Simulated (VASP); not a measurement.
Wanted: the native input for a VASP 6.6.1 run.

```yaml
Task: single point
Functional: PBE
Potentials_or_basis: VASP PAW PBE potentials, release 64 (Pt)
Cutoff: 520 eV
k_mesh: 24 × 24 × 5
Occupations: gaussian, width 0.15 eV
Spin: no spin polarisation
Dipole_correction: no
Further_INCAR_settings: ALGO = Fast; EDIFF = 1e-06; NBANDS = 39
```

The structure of Pt lies in POSCAR:

```
Pt
1.0
    1.9850550545     -1.9850550545      0.0000000000
    1.9850550545      0.0000000000     -1.9850550545
   10.5382964293     10.5382964293     10.5382964293
Pt
6
Direct
    0.6666666667      0.6666666667      0.0627760555
    0.0000000000      0.0000000000      0.6906621873
    0.3333333333      0.3333333333      0.1883532818
    0.6666666667      0.6666666667      0.4395077346
    0.0000000000      0.0000000000      0.3139305082
    0.3333333333      0.3333333333      0.5650849610
```

This cell differs from its parent crystal: the distance across one plane changed.

The input as run:

INCAR

```
ALGO = Fast
EDIFF = 1E-6
ENCUT = 520
GGA = PE
ISIF = 2
ISMEAR = 0
LASPH = True
LCHARG = False
LREAL = False
LWAVE = False
NBANDS = 39
NELM = 100
PREC = Accurate
SIGMA = 0.15
```

KPOINTS

```
k-points
0
Gamma
  24 24 5
```

Potentials or basis: VASP PAW PBE potentials, release 64 (Pt).

Command:

```console
$ cat potpaw_PBE.64/Pt/POTCAR > POTCAR
$ mpirun -np 1 vasp_std > vasp.out
```

Results of the run:

```
Pressure               : -3.9 GPa
Largest force          : 0.202 eV/Å
Band gap on the k mesh : zero (bands 30 and 31 overlap by 1.40 eV)
```

Caveat: the cell differs from its parent crystal (the distance across one plane changed); the cell stands under tension; spin-orbit coupling is left out, which moves the levels of the heavy elements.

Run time: 21 min on 1 thread of Intel(R) Xeon(R) Platinum 8488C (Sapphire Rapids), on a shared host, peak memory 0.97 GiB.
